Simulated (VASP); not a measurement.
# Ga2P2H in VASP: further runs

Ga2P2H is run at these levels: PBE+D3(BJ); tasks: single point.

All numbers are computed with VASP 6.6.1; they aren't measurements. Logs are shortened: lines on timing, memory, paths and dates and some standing lists are left out, and cuts for length are marked.

## 1. The cell of the first run

The cell holds a slab with vacuum, 10 atoms: a = 7.762 Å, b = 7.762 Å, c = 18.397 Å, α = 90.00°, β = 90.00°, γ = 120.00°.

## 2. Single point, PBE+D3(BJ)

INCAR

```
SYSTEM = Ga2P2H
ALGO = Normal
DIPOL = 0.5 0.5 0.239
EDIFF = 1E-6
ENCUT = 400
GGA = PE
GGA_COMPAT = .FALSE.
IDIPOL = 3
ISIF = 2
ISMEAR = 0
IVDW = 12
LASPH = .TRUE.
LCHARG = .FALSE.
LDIPOL = .TRUE.
LREAL = .FALSE.
LWAVE = .FALSE.
NBANDS = 48
NELM = 120
NELMDL = -8
PREC = Accurate
SIGMA = 0.05
```

KPOINTS

```
k-points
0
G
  6 6 1
  0 0 0
```

POSCAR

```
Ga2P2H
1.0
    7.7624157740      0.0000000000      0.0000000000
   -3.8812078870      6.7224492550      0.0000000000
    0.0000000000      0.0000000000     18.3968054408
Ga P H
4 4 2
Direct
    0.1666666667      0.3333333333      0.2389983117
    0.1666666667      0.8333333333      0.2389983117
    0.6666666667      0.3333333333      0.2389983117
    0.6666666667      0.8333333333      0.2389983117
    0.3333333333      0.1666666667      0.2174290538
    0.3333333333      0.6666666667      0.2174290538
    0.8333333333      0.1666666667      0.2174290538
    0.8333333333      0.6666666667      0.2174290538
    0.8462974686      0.8462972137      0.2808534045
    0.6537025314      0.6537027863      0.2808534045
```

Potentials or basis: VASP PAW PBE potentials, release 64 (Ga_d, P, H).

Command:

```console
$ cat potpaw_PBE.64/Ga_d/POTCAR potpaw_PBE.64/P/POTCAR potpaw_PBE.64/H/POTCAR > POTCAR
$ mpirun -np 1 vasp_std > vasp.out
```

OUTCAR:

```text
SYSTEM = Ga2P2H
   EDIFF = 1E-6
   ENCUT = 400
   GGA = PE
   ISIF = 2
   ISMEAR = 0
   IVDW = 12
   LASPH = .TRUE.
   LREAL = .FALSE.
   NELM = 120
   NELMDL = -8
   PREC = Accurate
 IVDW          = 12

 ion  position               nearest neighbor table
   1  0.167  0.333  0.239-   5 2.28   6 2.28   7 2.28
   2  0.167  0.833  0.239-   6 2.28   5 2.28   8 2.28
   3  0.667  0.333  0.239-   7 2.28   8 2.28   5 2.28
   4  0.667  0.833  0.239-  10 1.55   9 1.55   8 2.28   7 2.28   6 2.28
   5  0.333  0.167  0.217-   1 2.28   2 2.28   3 2.28
   6  0.333  0.667  0.217-   2 2.28   1 2.28   4 2.28
   7  0.833  0.167  0.217-   3 2.28   4 2.28   1 2.28
   8  0.833  0.667  0.217-   9 1.78  10 1.78   4 2.28   3 2.28   2 2.28
   9  0.846  0.846  0.281-   4 1.55   8 1.78
  10  0.654  0.654  0.281-   4 1.55   8 1.78

  LATTYP: Found a hexagonal cell.
 ALAT       =     7.7624157740
 C/A-ratio  =     2.3699845482

  Lattice vectors:

 A1 = (   7.7624157740,   0.0000000000,   0.0000000000)
 A2 = (  -3.8812078870,   6.7224492550,   0.0000000000)
 A3 = (   0.0000000000,   0.0000000000,  18.3968054408)

Analysis of symmetry for initial positions (statically):
=====================================================================
 Subroutine PRICEL returns:
 Original cell was already a primitive cell.

 Routine SETGRP: Setting up the symmetry group for a
 hexagonal supercell.

 Subroutine GETGRP returns: Found  2 space group operations
 (whereof  1 operations were pure point group operations)
 out of a pool of 24 trial point group operations.

The static configuration has the point symmetry C_1 .
 The point group associated with its full space group is C_1h.

Analysis of symmetry for dynamics (positions and initial velocities):
=====================================================================
 Subroutine PRICEL returns:
 Original cell was already a primitive cell.

 Routine SETGRP: Setting up the symmetry group for a
 hexagonal supercell.

 Subroutine GETGRP returns: Found  2 space group operations
 (whereof  1 operations were pure point group operations)
 out of a pool of 24 trial point group operations.

The dynamic configuration has the point symmetry C_1 .
 The point group associated with its full space group is C_1h.

[... 113 lines left out ...]
   NELECT =      74.0000    total number of electrons
   NUPDOWN=      -1.0000    fix difference up-down
   EMIN   =  10.00;   EMAX   =-10.00  energy-range for DOS
   EFERMI =   0.00;   METHOD = LEGACY
   ISMEAR =     0;   SIGMA  =   0.05  broadening in eV -4-tet -1-fermi 0-gaus
   EFERMI_NEDOS =   21; number of points for ismear=-14 and -15
   IALGO  =     38    algorithm
   IMIX   =      4    mixing-type and parameters
     AMIX     =   0.40;   BMIX     =  1.00
     AMIX_MAG =   1.60;   BMIX_MAG =  1.00
  volume/ion in A,a.u.               =      96.00       647.83
  Fermi-wavevector in a.u.,A,eV,Ry     =   0.696728  1.316625  6.604670  0.485430
  Thomas-Fermi vector in A             =   1.779858
   LORBIT       =      0    0 simple, 1 ext, 2 COOP (PROOUT), +10 PAW based schemes
   GGA     = PE    functional components
   LHFCALC =     F    Hartree Fock is set to
   AEXX    =    0.0000 exact exchange contribution
   IVDW    =    12    specifies the selected vdW correction
   LEPSILON=     F    determine dielectric tensor
   LRPA    =     F    only Hartree local field effects (RPA)
 non-spin polarized calculation
 Gauss-broadening in eV      SIGMA  =   0.05
  energy-cutoff  :      400.00
  volume of cell :      959.99
 maximum number of plane-waves:     17480
 NGX is ok and might be reduce to    54
   NGX = 25   NGY = 25   NGZ = 61

 dipolmoment           0.000000      0.000000      0.000008 electrons x Angstroem

 number of electron      73.9999945 magnetization

 dipolmoment           0.000000      0.000000     -0.191557 electrons x Angstroem

 Free energy of the ion-electron system (eV)
  ---------------------------------------------------
  ext. energy  EPLUGINS =         0.00000000
  ---------------------------------------------------
  free energy    TOTEN  =       -35.22489497 eV

  energy without entropy =      -35.22289748  energy(sigma->0) =      -35.22389622

 E-fermi :  -2.4087     XC(G=0):  -2.4175

 val. band max:       -2.4429728173   @ k =   0.1667   0.1667   0.0000
 cond. band min:      -2.3740217879   @ k =   0.3333   0.3333   0.0000
 fundamental gap:      0.0689510295
 Fermi energy:        -2.4086658918

 k-point     1 :       0.0000    0.0000    0.0000
  band No.  band energies     occupation
      1     -18.3742      2.00000
      2     -18.2279      2.00000
      3     -18.1641      2.00000
      4     -18.1464      2.00000
      5     -18.1206      2.00000
      6     -18.0816      2.00000
[... 652 lines left out ...]
     47       1.5738      0.00000
     48       1.7484      0.00000

------------------------ aborting loop because EDIFF is reached ----------------------------------------

 vacuum level on the upper side and lower side of the slab       (xc-potential included)        -0.403         0.211

 Edisp (eV)   -1.16132

 E8    (eV) :    -0.5083

  FORCE on cell =-STRESS in cart. coord.  units (eV):
  Direction    XX          YY          ZZ          XY          YZ          ZX
  --------------------------------------------------------------------------------------
  -------------------------------------------------------------------------------------
  Total       7.42072     5.94656     1.15304    -1.27666    -0.96887     1.67813
  in kB      12.38483     9.92452     1.92437    -2.13069    -1.61699     2.80072
  external pressure =        8.08 kB  Pullay stress =        0.00 kB

 VOLUME and BASIS-vectors are now :
 -----------------------------------------------------------------------------
  energy-cutoff  :      400.00
  volume of cell :      959.99
      direct lattice vectors                 reciprocal lattice vectors
     7.762415774  0.000000000  0.000000000     0.128825874  0.074377653  0.000000000
    -3.881207887  6.722449255  0.000000000     0.000000000  0.148755307  0.000000000
     0.000000000  0.000000000 18.396805441     0.000000000  0.000000000  0.054357263

 POSITION                                       TOTAL-FORCE (eV/Angst)
 -----------------------------------------------------------------------------------
      0.00000      2.24082      4.39681         0.047692     -0.027535      0.011723
     -1.94060      5.60204      4.39681         0.621085     -0.042864     -0.319543
      3.88121      2.24082      4.39681         0.347664     -0.516443     -0.319543
      1.94060      5.60204      4.39681        -2.587895      1.494122     -0.912275
      1.94060      1.12041      4.00000        -0.152491      0.088041      0.054214
     -0.00000      4.48163      4.00000        -0.617135      0.024209     -0.131022
      5.82181      1.12041      4.00000        -0.329534      0.522350     -0.131022
      3.88121      4.48163      4.00000         0.701664     -0.405106     -0.060111
      3.28466      5.68919      5.16681         2.212982      1.559447      0.903790
      2.53715      4.39448      5.16681        -0.244030     -2.696222      0.903790
 -----------------------------------------------------------------------------------
    total drift:                               -0.000549     -0.000791     -0.006912

  FREE ENERGIE OF THE ION-ELECTRON SYSTEM (eV)
  ---------------------------------------------------
  free  energy   TOTEN  =       -36.3862117759 eV

  energy  without entropy=      -36.3842142839  energy(sigma->0) =      -36.38521303

 vacuum level on the upper side and lower side of the slab         1.301         1.916
```

OSZICAR:

```text
N       E                     dE             d eps       ncg     rms          rms(c)
DAV:   1     0.423059230067E+03    0.42306E+03   -0.26725E+04  1560   0.102E+03
DAV:   2     0.129945737406E+02   -0.41006E+03   -0.40207E+03  1712   0.248E+02
DAV:   3    -0.349347652610E+02   -0.47929E+02   -0.47482E+02  1504   0.900E+01
[... 19 lines left out ...]
DAV:  23    -0.352248181542E+02   -0.82819E-04   -0.49266E-06  1240   0.987E-03    0.147E-03
DAV:  24    -0.352248615097E+02   -0.43356E-04   -0.15784E-06  1184   0.651E-03    0.562E-04
DAV:  25    -0.352248838154E+02   -0.22306E-04   -0.91296E-07  1096   0.493E-03    0.394E-04
DAV:  26    -0.352248908000E+02   -0.69846E-05   -0.20143E-07  1088   0.276E-03    0.235E-04
DAV:  27    -0.352248943990E+02   -0.35990E-05   -0.14467E-07  1088   0.167E-03    0.154E-04
DAV:  28    -0.352248949673E+02   -0.56836E-06   -0.19012E-08   928   0.177E-03
   1 F= -.36386212E+02 E0= -.36385213E+02  d E =-.199749E-02
```

Wall time 21 min (1 thread of Oxide Virtual Turin-like, shared host); peak memory 0.86 GiB.

What came out:

```
Free energy                : -36.3862 eV
Largest force              : 3.124 eV/Å
Band gap on the k mesh     : zero (bands 37 and 38 overlap by 0.74 eV)
Dispersion energy per atom : -0.116 eV
```

Forces on the atoms (eV/Å):
```
Ga   0.048 -0.028  0.012
Ga   0.621 -0.043 -0.320
Ga   0.348 -0.516 -0.320
Ga  -2.588  1.494 -0.912
P   -0.152  0.088  0.054
P   -0.617  0.024 -0.131
P   -0.330  0.522 -0.131
P    0.702 -0.405 -0.060
H    2.213  1.559  0.904
H   -0.244 -2.696  0.904
```

Levels at points of the mesh, in eV from the Fermi level:
```
           k point  band 33  band 34  band 35  band 36  band 37  band 38  band 39  band 40  band 41  band 42
(0.00, 0.00, 0.00)    -1.88    -1.87    -1.81    -1.77    -0.82    -0.32     0.34     0.72     0.73     1.09
(0.50, 0.00, 0.00)    -2.82    -2.55    -2.09    -1.81    -0.62     0.26     1.25     1.53     1.64     2.49
(0.50, 0.50, 0.00)    -2.83    -2.62    -2.20    -1.78     0.42     0.66     1.31     1.34     1.53     1.91
```

## 3. Single point, PBE+D3(BJ)

INCAR

```
SYSTEM = Ga2P2H
PREC = Accurate
ENCUT = 400
EDIFF = 1E-6
ISMEAR = 0
SIGMA = 0.05
LREAL = .False.
LASPH = .True.
NELM = 120
ALGO = Normal
ISIF = 2
LWAVE = .False.
LCHARG = .True.
LDIPOL = .True.
IDIPOL = 3
DIPOL = 0.5 0.5 0.246
GGA = PE
IVDW = 12
LELF = .True.
LVHAR = .True.
LVACPOTAV = .True.
NBANDS = 48
GGA_COMPAT = .False.
NELMDL = -8
```

KPOINTS

```
regular mesh
0
Gamma
  6 6 1
  0 0 0
```

POSCAR: that of step 2 with these lines changed.

```diff
@@ -16,3 +16,3 @@
     0.8333333333      0.6666666667      0.2174290538
-    0.8462974686      0.8462972137      0.2808534045
-    0.6537025314      0.6537027863      0.2808534045
+    0.8462974686      0.8462972137      0.3156420532
+    0.6537025314      0.6537027863      0.3156420532
```

Potentials or basis: VASP PAW PBE potentials, release 64 (Ga_d, P, H).

Command:

```console
$ cat potpaw_PBE.64/Ga_d/POTCAR potpaw_PBE.64/P/POTCAR potpaw_PBE.64/H/POTCAR > POTCAR
$ mpirun -np 1 vasp_std > vasp.out
```

Wall time 23 min (1 thread of Oxide Virtual Turin-like, shared host); peak memory 0.9 GiB.

Results (log left out):

```
Free energy                : -37.0771 eV
Largest force              : 2.316 eV/Å
Band gap on the k mesh     : zero (bands 37 and 38 overlap by 0.24 eV)
Dispersion energy per atom : -0.117 eV
```

Forces on the atoms (eV/Å):
```
Ga   0.032 -0.018  0.089
Ga   0.028 -0.060 -0.060
Ga   0.066  0.006 -0.060
Ga  -0.069  0.040  0.763
P    0.008 -0.004  0.000
P   -0.181 -0.127 -0.171
P    0.020  0.221 -0.171
P    1.443 -0.833 -1.609
H   -1.509 -1.062  0.609
H    0.165  1.838  0.609
```

Levels at points of the mesh, in eV from the Fermi level:
```
           k point  band 34  band 35  band 36  band 37  band 38  band 39  band 40  band 41
(0.00, 0.00, 0.00)    -1.31    -1.28    -1.27    -0.31    -0.19     0.93     1.21     1.23
(0.50, 0.00, 0.00)    -2.11    -1.64    -1.32    -0.25     0.29     1.80     1.96     2.00
(0.50, 0.50, 0.00)    -2.13    -1.78    -1.38     0.05     0.70     1.93     1.95     1.96
```

The gap in the log of VASP goes by the Fermi energy; the results here count the filled bands.